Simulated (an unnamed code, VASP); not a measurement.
HfSiO4: VASP beside the unnamed code

```
Hf Si O
1.0
     4.90705    0.00000    0.00000
     0.00000    4.90705    0.00000
     0.00000    0.00000    2.65970
Hf Si O
1 1 4
Direct
  0.50000 0.50000 0.00000
  0.00000 0.00000 0.50000
  0.29731 0.00000 0.00000
  0.70269 0.00000 0.00000
  0.00000 0.29731 0.00000
  0.00000 0.70269 0.00000
```

Alike in both runs: task relaxation of cell and atoms; functional PBE; k mesh 8 × 8 × 14; occupations gaussian, width 0.1 eV; no spin polarisation.

|  | VASP | unnamed code |
| --- | --- | --- |
| version | VASP 6.6.1 | unnamed code |
| potentials or method | VASP PAW PBE potentials, release 64 (Hf_pv, Si, O) | scalar-relativistic, plane waves, PAW |
| plane-wave cutoff (eV) | 600 | 420 |
| valence electrons in the cell | 38 | 54 |

|  | VASP | unnamed code | unnamed code less VASP |
| --- | --- | --- | --- |
| gap on the k mesh at the Fermi level, each at its own relaxed structure (eV) | none | none | - |
| relaxed volume (Å³/atom) | 10.45 | 10.50 | +0.047 |
| relaxed length of the cell vector where the two differ most in proportion (Å) | 4.883 | 4.894 | +0.0108 |

A gap of «none» marks a metal or a gap that the smearing closes. VASP's potentials hold 38 valence electrons a cell and the unnamed code's 54, so a difference there can come from the potentials and not from the codes.

Spin-orbit coupling is off throughout.

Cost of the runs:

- unnamed code: 194 s of wall time on 1 thread of an Intel Xeon Platinum 8259CL (Skylake/Cascade Lake), started by `dft run input.yaml --threads 1 --pin off --max-ram 2560MiB --backend cpu --events-out ev --progress --plain --runs-dir out`.

Each run was timed once on a shared host, so it is rough. The unnamed code's time covers its whole relaxation, of 8 steps. The unnamed code was a development build. These times show the scale of the cost.
